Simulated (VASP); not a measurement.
Here is a VASP 6.6.1 calculation.

INCAR

```
SYSTEM = BN
ALGO = Normal
EDIFF = 1E-6
ENCUT = 600
GGA = PE
GGA_COMPAT = .FALSE.
ISIF = 2
ISMEAR = 0
LASPH = .TRUE.
LCHARG = .FALSE.
LREAL = .FALSE.
LWAVE = .FALSE.
NBANDS = 16
NELM = 120
PREC = Accurate
SIGMA = 0.05
```

The input KPOINTS:

```
k-points
0
G
  12 12 6
  0 0 0
```

File POSCAR:

```
BN
1.0
    2.5411645480      0.0000000000      0.0000000000
   -1.2705822740      2.2007130538      0.0000000000
    0.0000000000      0.0000000000      4.2694105571
B N
2 2
Direct
    0.6666666667      0.3333333333      0.9998064452
    0.3333333333      0.6666666667      0.4998064452
    0.6666666667      0.3333333333      0.6251935548
    0.3333333333      0.6666666667      0.1251935548
```

Potentials or basis: VASP PAW PBE potentials, release 64 (B, N).

Run with:

```sh
$ cat potpaw_PBE.64/B/POTCAR potpaw_PBE.64/N/POTCAR > POTCAR
$ mpirun -np 1 vasp_std > vasp.out
```

(1) What does it give for the band gap on the k mesh?

(2) Predict the pressure.

## Answers

(1) 5.15 eV (least direct gap 8.03 eV).

(2) 0.0 GPa.

Caveat: the stress differs along the axes, from -10 to 5 GPa.

Run time: the PBE single point behind this (4 atoms in its input) took 21 s of wall time on one MPI rank of Intel Xeon (Emerald Rapids). The host was shared with other jobs.
